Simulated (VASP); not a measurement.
A run of VASP 6.6.1:

POSCAR

```
MgO
1.0
    0.0000000000      2.0313250000      2.0313250000
    2.0313250000      0.0000000000      2.0313250000
    2.0313250000      2.0313250000      0.0000000000
Mg O
1 1
Direct
    0.0000000000      0.0000000000      0.0000000000
    0.5250000000      0.5000000000      0.4850000000
```

File INCAR.step1:

```
ALGO = Normal
EDIFF = 1E-5
ENCUT = 520
GGA = PE
GGA_COMPAT = F
ISIF = 2
ISMEAR = 0
LASPH = T
LREAL = F
LWAVE = T
NBANDS = 11
NELM = 120
PREC = Accurate
SIGMA = 0.01
```

Contents of INCAR.step2:

```
AEXX = 1.0
AGGAC = 0.0
ALDAC = 0.0
ALGO = Normal
EDIFF = 1E-6
ENCUT = 520
GGA = PE
GGA_COMPAT = F
ISIF = 2
ISMEAR = 0
ISTART = 1
LASPH = T
LCHARG = T
LELF = T
LHFCALC = T
LREAL = F
LVHAR = T
LWAVE = F
NBANDS = 11
NELM = 120
PREC = Accurate
PRECFOCK = Normal
SIGMA = 0.01
```

Contents of KPOINTS:

```
k-points
0
Gamma
  3 3 3
```

Potentials or basis: VASP PAW PBE potentials, release 64 (Mg, O).

Launch:

```console
$ cat potpaw_PBE.64/Mg/POTCAR potpaw_PBE.64/O/POTCAR > POTCAR
$ cp INCAR.step1 INCAR
$ mpirun -np 1 vasp_std > vasp.out
$ cp INCAR.step2 INCAR
$ mpirun -np 1 vasp_std > vasp.out
```

Hardware: 1 thread of Intel Xeon 8259CL (shared host).

Question: Estimate the wall time of this run.

Answer: It took 2.3 min on 1 thread of Intel Xeon 8259CL (shared host), peak memory 0.15 GiB. Counts: k points 14.
